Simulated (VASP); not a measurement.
Here is a VASP 6.6.1 calculation.

File INCAR:

```
  PREC = Accurate
  ENCUT = 500
  EDIFF = 1E-6
  ISMEAR = -1
  SIGMA = 0.1
  LREAL = False
  LASPH = True
  NELM = 200
  ALGO = Normal
  ISIF = 2
  LWAVE = False
  LCHARG = False
  GGA = B5
  ALDAX = 1.0
  AGGAX = 1.0
  AGGAC = 1.0
  ALDAC = 0.0
  NBANDS = 12
  GGA_COMPAT = False
  LMAXMIX = 6
```

The input KPOINTS:

```
Automatic mesh
0
Gamma
  8 8 8
```

File POSCAR:

```
La
1.0
   -2.1238310000      2.1238310000      2.1238310000
    2.1238310000     -2.1238310000      2.1238310000
    2.1238310000      2.1238310000     -2.1238310000
La
1
Direct
    0.0000000000      0.0000000000      0.0000000000
```

Potentials or basis: VASP PAW PBE potentials, release 64 (La).

Run with:

```console
$ cat potpaw_PBE.64/La/POTCAR > POTCAR
$ mpirun -np 1 vasp_std > vasp.out
```

(1) What does it give for the pressure?

(2) Estimate the band gap on the k mesh.

## Answers

(1) 1.5 GPa.

(2) zero (an odd number of electrons rules out a gap without spin polarisation).

Caveat: the PAW data sets were made with another functional, which shifts forces and pressure a little; spin-orbit coupling is left out, which moves the levels of the heavy elements.

Run time: the BLYP single point behind this took 30 s (wall time) on one MPI rank of Intel Xeon 8481C. The host was shared, so the time is rough.
